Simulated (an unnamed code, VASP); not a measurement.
# Ta: VASP beside the unnamed code

```xyz
8
Lattice="4.5728 0.0000 0.0000 -2.2864 3.9602 0.0000 0.0000 0.0000 8.3684" Properties=species:S:1:pos:R:3 pbc="T T T"
Ta   -0.7389    1.2798    0.0000
Ta    1.4778    0.0000    0.0000
Ta    1.5475    2.6804    0.0000
Ta    3.0253    2.6804    4.1842
Ta    3.0950    0.0000    4.1842
Ta    0.7389    1.2798    4.1842
Ta    2.2864    1.3201    6.2763
Ta    0.0000    2.6401    2.0921
```

Change from the starting cell: strain -0.080 along x and y, +0.000 along z, atoms carried along.

Alike in both runs: task single point; functional PBEsol; k mesh 12 × 12 × 6; occupations gaussian, width 0.15 eV; no spin polarisation.

|  | VASP | unnamed code |
| --- | --- | --- |
| version | VASP 6.6.1 | unnamed code |
| potentials or method | VASP PAW PBE potentials, release 64 (Ta_pv) | scalar-relativistic, plane waves, PAW |
| plane-wave cutoff (eV) | 500 | 420 |
| valence electrons in the cell | 88 | 104 |

```tsv
	VASP	unnamed code	unnamed code less VASP
gap on the k mesh at the Fermi level (eV)	none	none	-
pressure (GPa)	33.7	33.1	-0.57
traceless stress, the component that is largest in VASP (GPa)	-11.18	-11.06	+0.123
rms of the force components (eV/Å)	0.132	0.127	-0.0050
```

VASP's potentials were made for PBE, not for PBEsol. Atom by atom the forces differ by 0.005 eV/Å (rms over components). A gap of «none» marks a metal or a gap that the smearing closes. Both programs put the cell under a high pressure, so it lies far from rest at this level. The functional is the same, so the differences come from potentials, cutoffs and numerics. VASP's potentials hold 88 valence electrons a cell and the unnamed code's 104, so a difference there can come from the potentials and not from the codes.

Neither program's run includes spin-orbit coupling.

Cost of the runs:

- unnamed code: 14 s of wall time on 2 threads of an Intel Xeon 6975P-C (Granite Rapids), started by `dft run input.yaml --threads 2 --pin off --max-ram 5120MiB --backend cpu --events-out ev --progress --plain --runs-dir out`.

Each time is that of a single run on a shared host, so it is rough. A run may also have computed things that aren't shown. The unnamed code was a development build.
